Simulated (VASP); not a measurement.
# NbCrC3 (P-6m2) in VASP: a series of runs

The runs below take NbCrC3 through single point, relaxation of cell and atoms, with PBE.

Program: VASP 6.6.1. These are calculated values, not measurements. Logs are shortened: lines on timing, memory, paths and dates and some standing lists are left out, and cuts for length are marked.

**1. The cell of the first run**

It takes space group P-6m2 (No. 187, hexagonal). Conventional cell: a = 3.682 Å, b = 3.682 Å, c = 4.236 Å, α = 90.00°, β = 90.00°, γ = 120.00°. Nb (site symmetry -6m2) has 5 C at 2.12 to 2.13 Å within 2.8 Å. Within 2.8 Å of Cr (site symmetry -6m2) lie 8 C at 2.12 to 2.13 Å. Within 2.8 Å of C (site symmetry -6m2) lie 2 Cr at 2.12 Å and 3 Nb at 2.13 Å. Within 2.8 Å of C (site symmetry -6m2) lie 2 Nb at 2.12 Å and 3 Cr at 2.13 Å and 3 C at 2.13 Å. Within 2.8 Å of C (site symmetry -6m2) lie 3 Cr at 2.13 Å and 3 C at 2.13 Å.

The cell was generated, and may not be a known phase.

**2. Single point, PBE**

INCAR reads:

```
PREC     = Accurate       # precision mode
ENCUT    = 520            # plane-wave cutoff, eV
EDIFF    = 1E-6           # SCF threshold, eV
ISMEAR   = 0              # smearing method
SIGMA    = 0.1            # smearing width, eV
LREAL    = F              # projectors in reciprocal space
LASPH    = T              # aspherical terms in the spheres
NELM     = 80             # most SCF steps
ALGO     = Normal         # electronic algorithm
ISIF     = 2              # what is computed and relaxed
LWAVE    = F              # write WAVECAR
LCHARG   = F              # write CHGCAR
GGA      = PE             # functional
NBANDS   = 26             # bands
```

KPOINTS reads:

```
regular mesh
0
Gamma
  12 12 10
```

POSCAR reads:

```
NbCrC3
1.0
    3.6821060724      0.0000000000      0.0000000000
   -1.8410530362      3.1887973982      0.0000000000
    0.0000000000      0.0000000000      4.2362502194
Nb Cr C
1 1 3
Direct
    0.3333333333      0.6666666667      0.5000000000
    0.0000000000      0.0000000000      0.0000000000
    0.0000000000      0.0000000000      0.5000000000
    0.3333333333      0.6666666667      0.0000000000
    0.6666666667      0.3333333333      0.0000000000
```

Potentials or basis: VASP PAW PBE potentials, release 64 (Nb_sv, Cr_pv, C).

Run with:

```
> cat potpaw_PBE.64/Nb_sv/POTCAR potpaw_PBE.64/Cr_pv/POTCAR potpaw_PBE.64/C/POTCAR > POTCAR
> mpirun -np 1 vasp_std > vasp.out
```

OUTCAR:

```text
PREC = Accurate
   ENCUT = 520
   EDIFF = 1E-6
   ISMEAR = 0
   LREAL = F
   LASPH = T
   NELM = 80
   ISIF = 2
   GGA = PE

 ion  position               nearest neighbor table
   1  0.333  0.667  0.500-   4 2.12   4 2.12   3 2.13   3 2.13   3 2.13   2 3.00   2 3.00   2 3.00
                             2 3.00   2 3.00   2 3.00
   2  0.000  0.000  0.000-   3 2.12   3 2.12   5 2.13   4 2.13   5 2.13   4 2.13   5 2.13   4 2.13
                             1 3.00   1 3.00   1 3.00   1 3.00   1 3.00   1 3.00
   3  0.000  0.000  0.500-   2 2.12   2 2.12   1 2.13   1 2.13   1 2.13
   4  0.333  0.667  0.000-   1 2.12   1 2.12   2 2.13   2 2.13   2 2.13
   5  0.667  0.333  0.000-   2 2.13   2 2.13   2 2.13

  LATTYP: Found a hexagonal cell.
 ALAT       =     3.6821060724
 C/A-ratio  =     1.1504965191

  Lattice vectors:

 A1 = (   3.6821060724,   0.0000000000,   0.0000000000)
 A2 = (  -1.8410530362,   3.1887973982,   0.0000000000)
 A3 = (   0.0000000000,   0.0000000000,   4.2362502194)

Analysis of symmetry for initial positions (statically):
=====================================================================
 Subroutine PRICEL returns:
 Original cell was already a primitive cell.

 Routine SETGRP: Setting up the symmetry group for a
 hexagonal supercell.

 Subroutine GETGRP returns: Found 12 space group operations
 (whereof 12 operations were pure point group operations)
 out of a pool of 24 trial point group operations.

The static configuration has the point symmetry D_3h.

Analysis of symmetry for dynamics (positions and initial velocities):
=====================================================================
 Subroutine PRICEL returns:
 Original cell was already a primitive cell.

 Routine SETGRP: Setting up the symmetry group for a
 hexagonal supercell.

 Subroutine GETGRP returns: Found 12 space group operations
 (whereof 12 operations were pure point group operations)
 out of a pool of 24 trial point group operations.

The dynamic configuration has the point symmetry D_3h.

 Subroutine INISYM returns: Found 12 space group operations
 (whereof 12 operations are pure point group operations),
 and found     1 'primitive' translations

----------------------------------------------------------------------------------------

                                     Primitive cell

[... 95 lines left out ...]
   NELM   =     80;   NELMIN=  2; NELMDL= -5     # of ELM steps
   EDIFF  = 0.1E-05   stopping-criterion for ELM
   LREAL  =      F    real-space projection
   EDIFFG = 0.1E-04   stopping-criterion for IOM
   NSW    =      0    number of steps for IOM
   IBRION =     -1    ionic relax: 0-MD 1-quasi-New 2-CG
   NFREE  =      0    steps in history (QN), initial steepest desc. (CG)
   ISIF   =      2    stress and relaxation
   ISYM   =      2    0-nonsym 1-usesym 2-fastsym
   POTIM  = 0.5000    time-step for ionic-motion
   TEBEG  =    0.0;   TEEND  =   0.0 temperature during run
   PSTRESS=    0.0 pullay stress
   NELECT =      37.0000    total number of electrons
   NUPDOWN=      -1.0000    fix difference up-down
   EMIN   =  10.00;   EMAX   =-10.00  energy-range for DOS
   EFERMI =   0.00;   METHOD = LEGACY
   ISMEAR =     0;   SIGMA  =   0.10  broadening in eV -4-tet -1-fermi 0-gaus
   EFERMI_NEDOS =   21; number of points for ismear=-14 and -15
   IALGO  =     38    algorithm
   IMIX   =      4    mixing-type and parameters
     AMIX     =   0.40;   BMIX     =  1.00
     AMIX_MAG =   1.60;   BMIX_MAG =  1.00
  volume/ion in A,a.u.               =       9.95        67.13
  Fermi-wavevector in a.u.,A,eV,Ry     =   1.483339  2.803105 29.936832  2.200295
  Thomas-Fermi vector in A             =   2.597013
   LORBIT       =      0    0 simple, 1 ext, 2 COOP (PROOUT), +10 PAW based schemes
   GGA     = PE    functional components
   LHFCALC =     F    Hartree Fock is set to
   AEXX    =    0.0000 exact exchange contribution
   IVDW    =     0    specifies the selected vdW correction
   LEPSILON=     F    determine dielectric tensor
   LRPA    =     F    only Hartree local field effects (RPA)
 non-spin polarized calculation
 Gauss-broadening in eV      SIGMA  =   0.10
  energy-cutoff  :      520.00
  volume of cell :       49.74
 maximum number of plane-waves:      1356
 NGX is ok and might be reduce to    28
   NGX = 13   NGY = 13   NGZ = 15

 number of electron      37.0000007 magnetization

 Free energy of the ion-electron system (eV)
  ---------------------------------------------------
  ext. energy  EPLUGINS =         0.00000000
  ---------------------------------------------------
  free energy    TOTEN  =       -42.85682631 eV

  energy without entropy =      -42.84078238  energy(sigma->0) =      -42.84880435

 E-fermi :  10.0540     XC(G=0): -12.7523

 val. band max:       10.0479847915   @ k =   0.1667   0.0000   0.3000
 cond. band min:      10.0616348371   @ k =   0.2500   0.0000   0.2000
 fundamental gap:      0.0136500456
 Fermi energy:        10.0540159349

 k-point     1 :       0.0000    0.0000    0.0000
  band No.  band energies     occupation
      1     -45.2624      2.00000
      2     -33.7359      2.00000
      3     -33.4064      2.00000
      4     -33.4064      2.00000
      5     -21.5332      2.00000
      6     -21.3078      2.00000
[... 685 lines left out ...]
     25      13.5118      0.00000
     26      14.5148      0.00000

 [... further k-points ...]

------------------------ aborting loop because EDIFF is reached ----------------------------------------

  FORCE on cell =-STRESS in cart. coord.  units (eV):
  Direction    XX          YY          ZZ          XY          YZ          ZX
  --------------------------------------------------------------------------------------
  -------------------------------------------------------------------------------------
  Total       -0.0425936     -0.0425936     -0.0297288      0.0000000     -0.0000000     -0.0000000
  in kB       -1.3719870     -1.3719870     -0.9575991      0.0000000     -0.0000000     -0.0000000
  external PRESSURE =      -1.2338577 kB  Pullay stress =       0.0000000 kB

 VOLUME and BASIS-vectors are now :
 -----------------------------------------------------------------------------
  energy-cutoff  :      520.00
  volume of cell :       49.74
      direct lattice vectors                 reciprocal lattice vectors
     3.682106072  0.000000000  0.000000000     0.271583702  0.156798924  0.000000000
    -1.841053036  3.188797398  0.000000000     0.000000000  0.313597847  0.000000000
     0.000000000  0.000000000  4.236250219     0.000000000  0.000000000  0.236057822

 POSITION                                       TOTAL-FORCE (eV/Angst)
 -----------------------------------------------------------------------------------
     -0.00000      2.12586      2.11813         0.000000     -0.000000      0.000000
      0.00000      0.00000      0.00000        -0.000000      0.000000      0.000000
      0.00000      0.00000      2.11813        -0.000000      0.000000      0.000000
     -0.00000      2.12586      0.00000        -0.000000      0.000000      0.000000
      1.84105      1.06293      0.00000        -0.000000      0.000000      0.000000
 -----------------------------------------------------------------------------------
    total drift:                                0.000000     -0.000000     -0.000000

  FREE ENERGIE OF THE ION-ELECTRON SYSTEM (eV)
  ---------------------------------------------------
  free  energy   TOTEN  =       -42.8568263136 eV

  energy  without entropy=      -42.8407823796  energy(sigma->0) =      -42.84880435
```

OSZICAR:

```text
N       E                     dE             d eps       ncg     rms          rms(c)
DAV:   1     0.386212238994E+03    0.38621E+03   -0.19597E+04  5928   0.150E+03
DAV:   2    -0.173038402601E+02   -0.40352E+03   -0.39062E+03  6468   0.504E+02
DAV:   3    -0.524062687992E+02   -0.35102E+02   -0.33609E+02  9952   0.125E+02
DAV:   4    -0.544942812101E+02   -0.20880E+01   -0.20778E+01  8626   0.265E+01
DAV:   5    -0.545569302301E+02   -0.62649E-01   -0.62595E-01  9204   0.426E+00    0.311E+01
DAV:   6    -0.683595375683E+02   -0.13803E+02   -0.31702E+02  7810   0.972E+01    0.587E+01
DAV:   7    -0.437821845727E+02    0.24577E+02   -0.96008E+01  7824   0.103E+02    0.106E+01
DAV:   8    -0.429267020155E+02    0.85548E+00   -0.14431E+01  8540   0.224E+01    0.525E+00
DAV:   9    -0.428960934800E+02    0.30609E-01   -0.77887E-01  7834   0.612E+00    0.355E+00
DAV:  10    -0.428931511211E+02    0.29424E-02   -0.68483E-01  8116   0.639E+00    0.246E+00
DAV:  11    -0.428600817113E+02    0.33069E-01   -0.13266E-01  8336   0.243E+00    0.108E+00
DAV:  12    -0.428572852427E+02    0.27965E-02   -0.13352E-02  9174   0.683E-01    0.697E-01
DAV:  13    -0.428573330370E+02   -0.47794E-04   -0.16044E-03  8686   0.275E-01    0.340E-01
DAV:  14    -0.428568156813E+02    0.51736E-03   -0.27863E-03  8128   0.347E-01    0.884E-02
DAV:  15    -0.428568350296E+02   -0.19348E-04   -0.94811E-05  7446   0.683E-02    0.603E-02
DAV:  16    -0.428568264362E+02    0.85933E-05   -0.45728E-05  9274   0.418E-02    0.122E-02
DAV:  17    -0.428568263136E+02    0.12264E-06   -0.17733E-06  4836   0.895E-03
   1 F= -.42856826E+02 E0= -.42848804E+02  d E =-.160439E-01
```

It took 84 s on 1 thread of AMD EPYC 9R45 (Zen 5), shared host; peak memory 0.25 GiB.

Results:

| Property | Result |
| --- | --- |
| Free energy | -42.8568 eV |
| Pressure | -0.1 GPa |
| Band gap on the k mesh | zero (an odd number of electrons rules out a gap without spin polarisation) |

Levels at points of the mesh, in eV from the Fermi level:
```csv
k point,band 15,band 16,band 17,band 18,band 19,band 20,band 21,band 22
"(0.00, 0.00, 0.00)",-4.40,-1.46,-1.46,0.30,0.52,1.17,1.17,1.74
"(0.50, 0.00, 0.00)",-2.80,-2.18,-1.93,-1.71,0.21,0.76,1.32,1.68
"(0.00, 0.00, 0.50)",-4.81,-4.28,-0.33,-0.15,-0.15,0.15,0.15,2.86
"(0.50, 0.00, 0.50)",-3.13,-3.10,-1.81,-0.61,0.33,0.92,1.84,2.18
```

Caveat: the run has no spin polarisation. Spin polarisation is off, so any magnetic state and its effect on volume and gap are missing.

**3. Relaxation of cell and atoms, PBE**

This run uses another cell than the first one, of 9.99 Å³/atom.

INCAR reads:

```
PREC = Accurate
ENCUT = 600
EDIFF = 1E-7
ISMEAR = 0
SIGMA = 0.1
LREAL = F
LASPH = T
NELM = 100
ALGO = Normal
ISIF = 3
LWAVE = F
LCHARG = F
GGA = PE
IBRION = 2
NSW = 100
EDIFFG = -0.01
```

KPOINTS is that of step 2.

Changes to POSCAR since step 2:

```diff
@@ -2,5 +2,5 @@
 1.0
-    3.6821060724      0.0000000000      0.0000000000
-   -1.8410530362      3.1887973982      0.0000000000
-    0.0000000000      0.0000000000      4.2362502194
+    3.6969135112      0.0000000000      0.0000000000
+   -1.8484567556      3.2016210163      0.0000000000
+    0.0000000000      0.0000000000      4.2205271849
 Nb Cr C
```

Potentials or basis: VASP PAW PBE potentials, release 64 (Nb_sv, Cr_pv, C).

Run with:

```
> cat potpaw_PBE.64/Nb_sv/POTCAR potpaw_PBE.64/Cr_pv/POTCAR potpaw_PBE.64/C/POTCAR > POTCAR
> mpirun -np 1 vasp_std > vasp.out
```

Wall time 6.5 min (1 thread of AMD EPYC 9R45 (Zen 5), shared host); peak memory 0.28 GiB.

The run converged. Its results:

* Free energy: -42.8589 eV
* Relaxed volume: 9.94 Å³/atom
* Relaxed cell: a = 3.681 Å, b = 3.681 Å, c = 4.235 Å, α = 90.00°, β = 90.00°, γ = 120.00°
* Space group after relaxing (to 0.1 Å): P-6m2 (No. 187)
* Energy gained by relaxing: 0.6 meV/atom
* Ionic steps: 5
* Pressure after relaxing: 0.0 GPa
* Band gap on the k mesh: zero (an odd number of electrons rules out a gap without spin polarisation)

Step by step:
| step | energy change (eV) | largest force (eV/Å) | pressure (GPa) | volume (Å³) |
| --- | --- | --- | --- | --- |
| 1 | 0.0000 | 0.0000 | -1.31 | 49.95 |
| 2 | -0.0016 | 0.0000 | 1.63 | 49.36 |
| 3 | -0.0028 | 0.0000 | 0.46 | 49.60 |
| 4 | -0.0032 | 0.0000 | -0.13 | 49.71 |
| 5 | -0.0032 | 0.0000 | -0.01 | 49.69 |

Final structure:
```
Nb Cr C
1.0
     3.68061    0.00000    0.00000
    -1.84031    3.18750    0.00000
     0.00000    0.00000    4.23517
Nb Cr C
1 1 3
Cartesian
  0.0000 2.1250 2.1176
  0.0000 0.0000 4.2352
  0.0000 0.0000 2.1176
  0.0000 2.1250 4.2352
  1.8403 1.0625 4.2352
```

Levels at points of the mesh, in eV from the Fermi level:
| k point | band 16 | band 17 | band 18 | band 19 | band 20 | band 21 |
| --- | --- | --- | --- | --- | --- | --- |
| (0.00, 0.00, 0.00) | -1.46 | -1.46 | 0.30 | 0.52 | 1.17 | 1.17 |
| (0.50, 0.00, 0.00) | -2.18 | -1.93 | -1.71 | 0.21 | 0.77 | 1.32 |
| (0.00, 0.00, 0.50) | -4.28 | -0.33 | -0.15 | -0.15 | 0.15 | 0.15 |
| (0.50, 0.00, 0.50) | -3.11 | -1.82 | -0.61 | 0.33 | 0.92 | 1.85 |

Caveat: the run has no spin polarisation.
